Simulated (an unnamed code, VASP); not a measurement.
K2PtC6N6 in VASP and in the unnamed code

POSCAR

```
K2PtC6N6
1.0
    7.3927988720      0.0000000000      0.0000000000
   -3.6963994360      6.4023516282      0.0000000000
    0.0000000000      0.0000000000      6.6613000000
K Pt C N
2 1 6 6
Direct
    0.3333333333      0.6666666667      0.5000000000
    0.6666666667      0.3333333333      0.5000000000
    0.0000000000      0.0000000000      0.0000000000
    0.2230062416      0.2230062416      0.1739738714
    0.7769937584      0.0000000000      0.1739738714
    0.0000000000      0.7769937584      0.1739738714
    0.7769937584      0.7769937584      0.8260261286
    0.0000000000      0.2230062416      0.8260261286
    0.2230062416      0.0000000000      0.8260261286
    0.3513219900      0.3513219900      0.2750804217
    0.6486780100      0.0000000000      0.2750804217
    0.0000000000      0.6486780100      0.2750804217
    0.6486780100      0.6486780100      0.7249195783
    0.0000000000      0.3513219900      0.7249195783
    0.3513219900      0.0000000000      0.7249195783
```

File INCAR.step1:

```
  ALGO = Normal
  EDIFF = 1E-4
  ENCUT = 520
  GGA = PE
  ISMEAR = -1
  LASPH = T
  LCHARG = F
  LREAL = Auto
  LWAVE = T
  NBANDS = 54
  NELM = 80
  PREC = Accurate
  SIGMA = 0.05
```

Contents of INCAR.step2:

```
  ALGO = Normal
  EDIFF = 1E-8
  ENCUT = 520
  ISIF = 2
  ISMEAR = -1
  ISTART = 1
  LASPH = T
  LCHARG = F
  LEFG = T
  LMIXTAU = T
  LREAL = Auto
  LWAVE = F
  METAGGA = R2SCAN
  NBANDS = 54
  NELM = 80
  PREC = Accurate
  SIGMA = 0.05
```

Contents of KPOINTS:

```
k-points
0
Gamma
  5 5 5
```

Input for the unnamed code:

```yaml
crystal:
  lattice:
    - [7.392798872, 0.0, 0.0]
    - [-3.696399436, 6.4023516282, 0.0]
    - [0.0, 0.0, 6.6613]
  atoms:
    - { symbol: K, position: [0.3333333333, 0.6666666667, 0.5] }
    - { symbol: K, position: [0.6666666667, 0.3333333333, 0.5] }
    - { symbol: Pt, position: [0.0, 0.0, 0.0] }
    - { symbol: C, position: [0.2230062416, 0.2230062416, 0.1739738714] }
    - { symbol: C, position: [0.7769937584, 0.0, 0.1739738714] }
    - { symbol: C, position: [0.0, 0.7769937584, 0.1739738714] }
    - { symbol: C, position: [0.7769937584, 0.7769937584, 0.8260261286] }
    - { symbol: C, position: [0.0, 0.2230062416, 0.8260261286] }
    - { symbol: C, position: [0.2230062416, 0.0, 0.8260261286] }
    - { symbol: "N", position: [0.35132199, 0.35132199, 0.2750804217] }
    - { symbol: "N", position: [0.64867801, 0.0, 0.2750804217] }
    - { symbol: "N", position: [0.0, 0.64867801, 0.2750804217] }
    - { symbol: "N", position: [0.64867801, 0.64867801, 0.7249195783] }
    - { symbol: "N", position: [0.0, 0.35132199, 0.7249195783] }
    - { symbol: "N", position: [0.35132199, 0.0, 0.7249195783] }
kpoints:
  mp_grid: { grid: [5, 5, 5] }
scf:
  occupations: { method: fermi_dirac, width: 0.05 }
hamiltonian:
  xc: r2scan
  pseudopotentials: { kind: paw }
output:
  forces: true
  stress: true
  populations: true
  efg:
    quadrupole_moments_barn: { K: 0.0603, "N": 0.02044 }
    contact_densities: true
```

Alike in both runs: task electric field gradients; functional r2SCAN; k mesh 5 × 5 × 5; occupations fermi-dirac, width 0.05 eV; no spin polarisation.

```csv
,VASP,unnamed code
version,VASP 6.6.1,unnamed code
potentials or method,"VASP PAW PBE potentials, release 64 (K_sv, Pt, C, N)","plane-wave PAW, scalar-relativistic"
plane-wave cutoff (eV),520,500
valence electrons in the cell,82,90
```

```tsv
	VASP	unnamed code	unnamed code less VASP
gap on the k mesh at the Fermi level (eV)	5.95	5.98	+0.037
pressure (GPa)	-0.4	-1.0	-0.61
traceless stress, the component that is largest in VASP (GPa)	0.07	0.07	+0.001
rms of the force components (eV/Å)	0.122	0.434	+0.3125
size of Vzz on the site where it differs most (V/Å²)	57.0	43.2	-13.74
```

VASP's potentials were made for PBE, not for r2SCAN. Atom by atom the forces differ by 0.316 eV/Å (rms over components). One of these differences is far larger than is usual between the two programs; its cause wasn't traced. VASP's potentials hold 82 valence electrons a cell and the unnamed code's 90, so a difference there can come from the potentials and not from the codes.

Neither program's run includes spin-orbit coupling. Noted on VASP's run: the standard files for N, O and F lose accuracy on very short bonds.

Run times:

|  | VASP | unnamed code |
| --- | --- | --- |
| wall time | not given | 74 s |
| run on | 1 core | 1 thread |
| processor | Intel Xeon Platinum 8488C (Sapphire Rapids) | Arm Neoverse V1 |
| launch command | `mpirun -np 1 vasp_std > vasp.out` | `dft run input.yaml --threads 1 --pin off --max-ram 3072MiB --backend cpu --events-out ev --progress --plain --runs-dir out` |

Each time is that of a single run on a host shared with other jobs, which can slow it. A run may also have computed things that aren't shown. The unnamed code was a development build.
